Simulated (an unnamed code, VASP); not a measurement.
# Two plane-wave programs on Co3Sn2

```xyz
5
Lattice="4.2230 0.0000 0.0000 -2.1115 3.6572 0.0000 0.0000 0.0000 5.0669" Properties=species:S:1:pos:R:3 pbc="T T T"
Co    0.0000    0.0000    3.7817
Co    0.0000    0.0000    1.2852
Co    2.1115    1.2191    0.0000
Sn    2.1115    1.2191    2.5334
Sn    0.0000    2.4381    0.0000
```

Alike in both runs: task single point; functional PBEsol; k mesh 6 × 6 × 4; occupations gaussian, width 0.1 eV; collinear spin.

```csv
,VASP,unnamed code
version,VASP 6.6.1,unnamed code
potentials or method,"VASP PAW PBE potentials, release 64 (Co, Sn_d)","scalar-relativistic, plane waves, PAW"
plane-wave cutoff (eV),520,420
valence electrons in the cell,55,79
```

```tsv
	VASP	unnamed code	unnamed code less VASP
gap on the k mesh at the Fermi level (eV)	none	none	-
pressure (GPa)	-5.8	-5.7	+0.05
rms of the force components (eV/Å)	0.003	0.003	+0.0001
net moment per atom (μB)	0.54	0.54	+0.004
size of the moment on the site where the two differ most (μB)	0.05	0.02	-0.029
```

VASP's potentials were made for PBE, not for PBEsol. Site moments also hang on the region over which each program counts them. Atom by atom the forces differ by 0.000 eV/Å (rms over components). A gap of «none» marks a metal or a gap that the smearing closes. The functional is the same, so the differences come from potentials, cutoffs and numerics. VASP's potentials hold 55 valence electrons a cell and the unnamed code's 79, so a difference there can come from the potentials and not from the codes.

How long it took:

|  | VASP | unnamed code |
| --- | --- | --- |
| wall time | not given | 49 s |
| run on | 1 core | 1 thread |
| processor | Intel Xeon Platinum 8488C (Sapphire Rapids) | Intel Xeon at 2.5 GHz (Skylake/Cascade Lake) |
| launch command | `mpirun -np 1 vasp_std > vasp.out` | `dft run input.yaml --threads 1 --pin off --max-ram 2560MiB --backend cpu --events-out ev --progress --plain --runs-dir out` |

Each run was timed once on a shared host, so it is rough. A run may also have computed things that aren't shown. The unnamed code was a development build. These times show the scale of the cost.
